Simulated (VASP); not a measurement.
# BSb2As3 (P6/mmm) in VASP: a series of runs

Runs on BSb2As3. Level: PBE. Tasks: single point, relaxation of cell and atoms.

All numbers are computed with VASP 6.6.1; they aren't measurements. Logs are shortened: lines on timing, memory, paths and dates and some standing lists are left out, and cuts for length are marked.

## 1. The cell of the first run

It takes space group P6/mmm (No. 191, hexagonal). The conventional cell has a = 5.508 Å, b = 5.508 Å, c = 8.346 Å, α = 90.00°, β = 90.00°, γ = 120.00°. B (site symmetry 6/mmm) has 2 Sb at 2.09 Å and 6 As at 2.75 Å within 2.8 Å. Sb (site symmetry 6mm) has 1 B at 2.09 Å within 2.8 Å. Within 3.6 Å of As (site symmetry mmm) lie 4 As at 2.75 Å and 2 B at 2.75 Å and 4 Sb at 3.46 Å.

The cell was generated, and may not be a known phase.

## 2. Single point, PBE

Input file INCAR:

```
ALGO = Normal
EDIFF = 1E-6
ENCUT = 560
GGA = PE
GGA_COMPAT = F
ISIF = 2
ISMEAR = 0
LASPH = T
LCHARG = T
LELF = T
LREAL = F
LVHAR = T
LWAVE = F
NBANDS = 48
NELM = 120
PREC = Accurate
SIGMA = 0.1
```

Input file KPOINTS:

```
k-points
0
Gamma
  6 6 4
```

Input file POSCAR:

```
BSb2As3
1.0
    5.5077373856     -0.0000000033      0.0000000000
   -2.7538686899      4.7698404949      0.0000000000
    0.0000000000      0.0000000000      8.3460204539
B Sb As
1 2 3
Direct
    0.0000000000      0.0000000000      0.5000000000
    0.0000000000      0.0000000000      0.2496708269
    0.0000000000      0.0000000000      0.7503291731
    0.5000000000      0.0000000000      0.5000000000
    0.0000000000      0.5000000000      0.5000000000
    0.5000000000      0.5000000000      0.5000000000
```

Potentials or basis: VASP PAW PBE potentials, release 64 (B, Sb_d_GW, As_d).

The run is started by

```
$ cat potpaw_PBE.64/B/POTCAR potpaw_PBE.64/Sb_d_GW/POTCAR potpaw_PBE.64/As_d/POTCAR > POTCAR
$ mpirun -np 1 vasp_std > vasp.out
```

OUTCAR:

```text
EDIFF = 1E-6
   ENCUT = 560
   GGA = PE
   ISIF = 2
   ISMEAR = 0
   LASPH = T
   LREAL = F
   NELM = 120
   PREC = Accurate

 ion  position               nearest neighbor table
   1  0.000  0.000  0.500-   2 2.09   3 2.09
   2  0.000  0.000  0.250-   1 2.09
   3  0.000  0.000  0.750-   1 2.09
   4  0.500  0.000  0.500-   6 2.75   6 2.75   5 2.75   5 2.75
   5  0.000  0.500  0.500-   4 2.75   4 2.75   6 2.75   6 2.75
   6  0.500  0.500  0.500-   4 2.75   4 2.75   5 2.75   5 2.75

  LATTYP: Found a hexagonal cell.
 ALAT       =     5.5077373856
 C/A-ratio  =     1.5153265070

  Lattice vectors:

 A1 = (   5.5077373856,  -0.0000000033,   0.0000000000)
 A2 = (  -2.7538686899,   4.7698404949,   0.0000000000)
 A3 = (   0.0000000000,   0.0000000000,   8.3460204539)

Analysis of symmetry for initial positions (statically):
=====================================================================
 Subroutine PRICEL returns:
 Original cell was already a primitive cell.

 Routine SETGRP: Setting up the symmetry group for a
 hexagonal supercell.

 Subroutine GETGRP returns: Found 24 space group operations
 (whereof 24 operations were pure point group operations)
 out of a pool of 24 trial point group operations.

The static configuration has the point symmetry D_6h.

Analysis of symmetry for dynamics (positions and initial velocities):
=====================================================================
 Subroutine PRICEL returns:
 Original cell was already a primitive cell.

 Routine SETGRP: Setting up the symmetry group for a
 hexagonal supercell.

 Subroutine GETGRP returns: Found 24 space group operations
 (whereof 24 operations were pure point group operations)
 out of a pool of 24 trial point group operations.

The dynamic configuration has the point symmetry D_6h.

 Subroutine INISYM returns: Found 24 space group operations
 (whereof 24 operations are pure point group operations),
 and found     1 'primitive' translations

----------------------------------------------------------------------------------------

                                     Primitive cell

  volume of cell :     219.2585

  direct lattice vectors                    reciprocal lattice vectors
     5.507737386 -0.000000003  0.000000000     0.181562760  0.104825308  0.000000000
    -2.753868690  4.769840495  0.000000000     0.000000000  0.209650616  0.000000000
     0.000000000  0.000000000  8.346020454     0.000000000  0.000000000  0.119817583

  length of vectors
     5.507737386  5.507737386  8.346020454     0.209650616  0.209650616  0.119817583

  position of ions in fractional coordinates (direct lattice)
     0.000000000  0.000000000  0.500000000
     0.000000000  0.000000000  0.249670827
     0.000000000  0.000000000  0.750329173
     0.500000000  0.000000000  0.500000000
     1.000000000  0.500000000  0.500000000
     0.500000000  0.500000000  0.500000000

  ion indices of the primitive-cell ions
   primitive index   ion index
                 1           1
                 2           2
                 3           3
                 4           4
                 5           5
                 6           6

----------------------------------------------------------------------------------------

 KPOINTS: k-points

Automatic generation of k-mesh.
 Grid dimensions read from file:
 generate k-points for:    6    6    4

 Generating k-lattice:

  Cartesian coordinates                     Fractional coordinates (reciprocal lattice)
     0.030260460  0.017470885  0.000000000     0.166666667  0.000000000  0.000000000
     0.000000000  0.034941769  0.000000000    -0.000000000  0.166666667  0.000000000
     0.000000000  0.000000000  0.029954396     0.000000000  0.000000000  0.250000000

  Length of vectors
     0.034941769  0.034941769  0.029954396

  Shift w.r.t. Gamma in fractional coordinates (k-lattice)
     0.000000000  0.000000000  0.000000000

 Subroutine IBZKPT returns following result:
 ===========================================

 Found     21 irreducible k-points:

 Following reciprocal coordinates:
            Coordinates               Weight
  0.000000  0.000000  0.000000      1.000000
  0.166667  0.000000  0.000000      6.000000
  0.333333 -0.000000  0.000000      6.000000
  0.500000  0.000000  0.000000      3.000000
  0.166667  0.166667  0.000000      6.000000
  0.333333  0.166667  0.000000     12.000000
[... 13 lines left out ...]
  0.333333  0.166667  0.500000     12.000000
  0.333333  0.333333  0.500000      2.000000
   k-points           NKPTS =     21   k-points in BZ     NKDIM =     21   number of bands    NBANDS=     48
   number of dos      NEDOS =    301   number of ions     NIONS =      6
   total plane-waves  NPLWV = 147456
   dimension x,y,z NGX =    48 NGY =   48 NGZ =   64
   dimension x,y,z NGXF=    96 NGYF=   96 NGZF=  128
   ions per type =               1   2   3
   NGX,Y,Z   is equivalent  to a cutoff of  14.49, 14.49, 12.75 a.u.
   NGXF,Y,Z  is equivalent  to a cutoff of  28.98, 28.98, 25.50 a.u.
 SYSTEM =  unknown system
   PREC   = accura    normal or accurate (medium, high low for compatibility)
   ISTART =      0    job   : 0-new  1-cont  2-samecut
   ICHARG =      2    charge: 1-file 2-atom 10-const
   ISPIN  =      1    spin polarized calculation?
   LNONCOLLINEAR =      F non collinear calculations
   LSORBIT =      F    spin-orbit coupling
   LASPH  =      T    aspherical Exc in radial PAW
   ENCUT  =  560.0 eV  41.16 Ry    6.42 a.u.  10.63 10.63 16.10*2*pi/ulx,y,z
   NELM   =    120;   NELMIN=  2; NELMDL= -5     # of ELM steps
   EDIFF  = 0.1E-05   stopping-criterion for ELM
   LREAL  =      F    real-space projection
   EDIFFG = 0.1E-04   stopping-criterion for IOM
   NSW    =      0    number of steps for IOM
   IBRION =     -1    ionic relax: 0-MD 1-quasi-New 2-CG
   NFREE  =      0    steps in history (QN), initial steepest desc. (CG)
   ISIF   =      2    stress and relaxation
   ISYM   =      2    0-nonsym 1-usesym 2-fastsym
   POTIM  = 0.5000    time-step for ionic-motion
   TEBEG  =    0.0;   TEEND  =   0.0 temperature during run
   PSTRESS=    0.0 pullay stress
   NELECT =      78.0000    total number of electrons
   NUPDOWN=      -1.0000    fix difference up-down
   EMIN   =  10.00;   EMAX   =-10.00  energy-range for DOS
   EFERMI =   0.00;   METHOD = LEGACY
   ISMEAR =     0;   SIGMA  =   0.10  broadening in eV -4-tet -1-fermi 0-gaus
   EFERMI_NEDOS =   21; number of points for ismear=-14 and -15
   IALGO  =     38    algorithm
   IMIX   =      4    mixing-type and parameters
     AMIX     =   0.40;   BMIX     =  1.00
     AMIX_MAG =   1.60;   BMIX_MAG =  1.00
  volume/ion in A,a.u.               =      36.54       246.60
  Fermi-wavevector in a.u.,A,eV,Ry     =   1.159990  2.192063 18.307679  1.345576
  Thomas-Fermi vector in A             =   2.296577
   LORBIT       =      0    0 simple, 1 ext, 2 COOP (PROOUT), +10 PAW based schemes
   GGA     = PE    functional components
   LHFCALC =     F    Hartree Fock is set to
   AEXX    =    0.0000 exact exchange contribution
   IVDW    =     0    specifies the selected vdW correction
   LEPSILON=     F    determine dielectric tensor
   LRPA    =     F    only Hartree local field effects (RPA)
 non-spin polarized calculation
 Gauss-broadening in eV      SIGMA  =   0.10
  energy-cutoff  :      560.00
  volume of cell :      219.26
 maximum number of plane-waves:      6657
 NGX is ok and might be reduce to    48

 number of electron      78.0000024 magnetization

 Free energy of the ion-electron system (eV)
  ---------------------------------------------------
  ext. energy  EPLUGINS =         0.00000000
  ---------------------------------------------------
  free energy    TOTEN  =       -23.41780201 eV

  energy without entropy =      -23.39655627  energy(sigma->0) =      -23.40717914

 E-fermi :   1.1288     XC(G=0):  -7.5225

 val. band max:        1.1177469245   @ k =   0.3333   0.3333   0.0000
 cond. band min:       1.1401292952   @ k =   0.3333  -0.0000   0.0000
 fundamental gap:      0.0223823707
 Fermi energy:         1.1288003340

 k-point     1 :       0.0000    0.0000    0.0000
  band No.  band energies     occupation
      1     -35.0823      2.00000
      2     -35.0819      2.00000
      3     -35.0819      2.00000
      4     -35.0406      2.00000
      5     -35.0406      2.00000
      6     -35.0100      2.00000
[... 40 lines left out ...]
     47       5.1094      0.00000
     48       6.1239      0.00000

 k-point     2 :       0.1667    0.0000    0.0000
  band No.  band energies     occupation
      1     -35.0815      2.00000
      2     -35.0790      2.00000
      3     -35.0766      2.00000
      4     -35.0426      2.00000
      5     -35.0407      2.00000
      6     -35.0098      2.00000
[... 40 lines left out ...]
     47       5.2066      0.00000
     48       6.6442      0.00000

 k-point     3 :       0.3333   -0.0000    0.0000
  band No.  band energies     occupation
      1     -35.0806      2.00000
      2     -35.0709      2.00000
      3     -35.0626      2.00000
      4     -35.0480      2.00000
      5     -35.0408      2.00000
      6     -35.0161      2.00000
[... 40 lines left out ...]
     47       5.2744      0.00000
     48       5.6821      0.00000

 k-point     4 :       0.5000    0.0000    0.0000
  band No.  band energies     occupation
      1     -35.0801      2.00000
      2     -35.0646      2.00000
      3     -35.0530      2.00000
      4     -35.0501      2.00000
      5     -35.0414      2.00000
      6     -35.0275      2.00000
[... 805 lines left out ...]
     47       5.5872      0.00000
     48       6.0160      0.00000

 k-point    20 :       0.3333    0.1667    0.5000
  band No.  band energies     occupation
      1     -35.0780      2.00000
      2     -35.0667      2.00000
      3     -35.0529      2.00000
      4     -35.0518      2.00000
      5     -35.0410      2.00000
      6     -35.0266      2.00000
[... 40 lines left out ...]
     47       5.6521      0.00000
     48       5.9160      0.00000

 k-point    21 :       0.3333    0.3333    0.5000
  band No.  band energies     occupation
      1     -35.0756      2.00000
      2     -35.0603      2.00000
      3     -35.0603      2.00000
      4     -35.0411      2.00000
      5     -35.0394      2.00000
      6     -35.0394      2.00000
[... 40 lines left out ...]
     47       3.7279      0.00000
     48       5.7953      0.00000

------------------------ aborting loop because EDIFF is reached ----------------------------------------

  FORCE on cell =-STRESS in cart. coord.  units (eV):
  Direction    XX          YY          ZZ          XY          YZ          ZX
  --------------------------------------------------------------------------------------
  -------------------------------------------------------------------------------------
  Total        0.0070877      0.0070877      0.1326942      0.0000000     -0.0000000      0.0000000
  in kB        0.0517919      0.0517919      0.9696299      0.0000000     -0.0000000      0.0000000
  external PRESSURE =       0.3577379 kB  Pullay stress =       0.0000000 kB

 VOLUME and BASIS-vectors are now :
 -----------------------------------------------------------------------------
  energy-cutoff  :      560.00
  volume of cell :      219.26
      direct lattice vectors                 reciprocal lattice vectors
     5.507737386 -0.000000003  0.000000000     0.181562760  0.104825308  0.000000000
    -2.753868690  4.769840495  0.000000000     0.000000000  0.209650616  0.000000000
     0.000000000  0.000000000  8.346020454     0.000000000  0.000000000  0.119817583

 POSITION                                       TOTAL-FORCE (eV/Angst)
 -----------------------------------------------------------------------------------
      0.00000      0.00000      4.17301        -0.000000      0.000000      0.000000
      0.00000      0.00000      2.08376        -0.000000      0.000000     -0.030114
      0.00000      0.00000      6.26226         0.000000     -0.000000      0.030114
      2.75387     -0.00000      4.17301        -0.000000      0.000000      0.000000
     -1.37693      2.38492      4.17301        -0.000000      0.000000      0.000000
      1.37693      2.38492      4.17301        -0.000000      0.000000      0.000000
 -----------------------------------------------------------------------------------
    total drift:                                0.000000     -0.000000     -0.000000

  FREE ENERGIE OF THE ION-ELECTRON SYSTEM (eV)
  ---------------------------------------------------
  free  energy   TOTEN  =       -23.4178020108 eV

  energy  without entropy=      -23.3965562715  energy(sigma->0) =      -23.40717914
```

Wall time 3.9 min (1 thread of Intel Xeon 6975P-C (Granite Rapids), shared host); peak memory 0.53 GiB.

What came out:

```yaml
Free_energy: -23.4178 eV
Pressure: 0.0 GPa
Largest_force: 0.030 eV/Å
Band_gap_on_the_k_mesh: zero (bands 39 and 40 overlap by 0.58 eV)
```

Forces in eV/Å, atoms in the order of the input:
```
B    0.000  0.000  0.000
Sb   0.000  0.000 -0.030
Sb   0.000  0.000  0.030
As   0.000  0.000  0.000
As   0.000  0.000  0.000
As   0.000  0.000  0.000
```

Stress tensor (GPa, compression positive):
```
0.01 0.00 0.00
0.00 0.01 0.00
0.00 0.00 0.10
```

Caveat: semilocal functionals underestimate gaps, and a narrow one can read as zero; spin-orbit coupling is left out, which moves the levels of the heavy elements; this functional lacks dispersion, which binds layers or chains, so the pressure and a relaxed spacing across them are unreliable.

## 3. Relaxation of cell and atoms, PBE

This run uses another cell than the first one, of 24.75 Å³/atom.

Input file INCAR:

```
ALGO = Normal
EDIFF = 1E-7
EDIFFG = -0.04
ENCUT = 560
GGA = PE
GGA_COMPAT = False
IBRION = 2
ISIF = 3
ISMEAR = 0
LASPH = True
LCHARG = False
LREAL = False
LWAVE = False
NELM = 120
NELMIN = 4
NSW = 90
PREC = Accurate
SIGMA = 0.1
```

KPOINTS is that of step 2.

Input file POSCAR:

```
BSb2As3
1.0
    4.8046239300      0.0000000000      0.0000000000
   -2.4023119600      4.1609263800      0.0000000000
    0.0000000000      0.0000000000      7.4266718700
B Sb As
1 2 3
Direct
    0.0000000000      0.0000000000      0.5000000000
    0.0000000000      0.0000000000      0.2179178300
    0.0000000000      0.0000000000      0.7820821700
    0.5000000000      0.0000000000      0.5000000000
    0.0000000000      0.5000000000      0.5000000000
    0.5000000000      0.5000000000      0.5000000000
```

Potentials or basis: VASP PAW PBE potentials, release 64 (B, Sb_d_GW, As_d).

The run is started by

```
$ cat potpaw_PBE.64/B/POTCAR potpaw_PBE.64/Sb_d_GW/POTCAR potpaw_PBE.64/As_d/POTCAR > POTCAR
$ mpirun -np 1 vasp_std > vasp.out
```

It took 46 min on 1 thread of Intel Xeon Platinum 8488C (Sapphire Rapids), shared host; peak memory 0.42 GiB.

The run converged. Its results:

- Free energy: -23.4016 eV
- Relaxed volume: 36.00 Å³/atom
- Relaxed cell: a = 5.509 Å, b = 5.509 Å, c = 8.218 Å, α = 90.00°, β = 90.00°, γ = 120.00°
- Space group after relaxing (to 0.1 Å): P6/mmm (No. 191)
- Energy gained by relaxing: 452.4 meV/atom
- Ionic steps: 21
- Pressure after relaxing: 0.0 GPa
- Largest force after relaxing: 0.007 eV/Å
- Band gap on the k mesh: zero (bands 39 and 40 overlap by 0.58 eV)

Forces in eV/Å, atoms in the order of the input:
```
B    0.000  0.000  0.000
Sb   0.000  0.000 -0.007
Sb   0.000  0.000  0.007
As   0.000  0.000  0.000
As   0.000  0.000  0.000
As   0.000  0.000  0.000
```

Stress tensor (GPa, compression positive):
```
-0.10  0.00  0.00
 0.00 -0.10  0.00
 0.00  0.00  0.13
```

The path:
```tsv
step	energy change (eV)	largest force (eV/Å)	pressure (GPa)	volume (Å³)
1	0.0000	1.9206	19.04	148.47
2	-1.8316	1.8046	-4.81	220.63
3	-2.3340	1.0674	-0.26	191.55
4	-2.5550	0.6045	0.59	192.80
5	-2.5581	0.4758	0.77	192.94
6	-2.6002	0.3994	0.33	197.30
7	-2.6336	0.1843	-0.21	204.54
8	-2.6752	0.3027	-0.21	205.63
9	-2.6868	0.4129	-0.14	206.57
10	-2.6969	0.1465	0.81	206.40
11	-2.6987	0.0136	0.54	206.45
12	-2.7085	0.0357	0.23	210.61
13	-2.7100	0.0722	0.07	213.02
14	-2.7106	0.2092	-0.34	215.35
15	-2.7118	0.0855	-0.16	214.30
16	-2.7133	0.0672	0.00	213.90
17	-2.7133	0.0600	0.05	213.79
18	-2.7138	0.0161	0.14	214.07
19	-2.7138	0.0190	0.14	214.08
20	-2.7141	0.0164	0.11	214.56
21	-2.7145	0.0075	-0.02	216.00
```

Final structure:
```
B Sb As
1.0
     5.50915    0.00000    0.00000
    -2.75458    4.77107    0.00000
     0.00000    0.00000    8.21774
B Sb As
1 2 3
Direct
  0.00000 0.00000 0.50000
  0.00000 0.00000 0.24553
  0.00000 0.00000 0.75447
  0.50000 0.00000 0.50000
  0.00000 0.50000 0.50000
  0.50000 0.50000 0.50000
```

Levels at points of the mesh, in eV from the Fermi level:
| k point | band 36 | band 37 | band 38 | band 39 | band 40 | band 41 | band 42 | band 43 |
| --- | --- | --- | --- | --- | --- | --- | --- | --- |
| (0.00, 0.00, 0.00) | -1.90 | -0.73 | -0.73 | 0.09 | 0.09 | 0.49 | 0.49 | 2.23 |
| (0.50, 0.00, 0.00) | -1.82 | -1.70 | -1.17 | -0.89 | -0.24 | 0.45 | 0.54 | 1.02 |
| (0.00, 0.00, 0.50) | -2.28 | -0.93 | -0.93 | 0.09 | 0.09 | 0.84 | 0.84 | 3.54 |
| (0.50, 0.00, 0.50) | -1.82 | -1.67 | -1.22 | -0.89 | -0.10 | 0.59 | 0.87 | 0.93 |

Caveat: the volume moved by over 15 % at a fixed basis, so the end points are rough; semilocal functionals underestimate gaps, and a narrow one can read as zero; spin-orbit coupling is left out, which moves the levels of the heavy elements; this functional lacks dispersion, which binds layers or chains, so the pressure and a relaxed spacing across them are unreliable.

The gap in the log of VASP goes by the Fermi energy; the results here count the filled bands.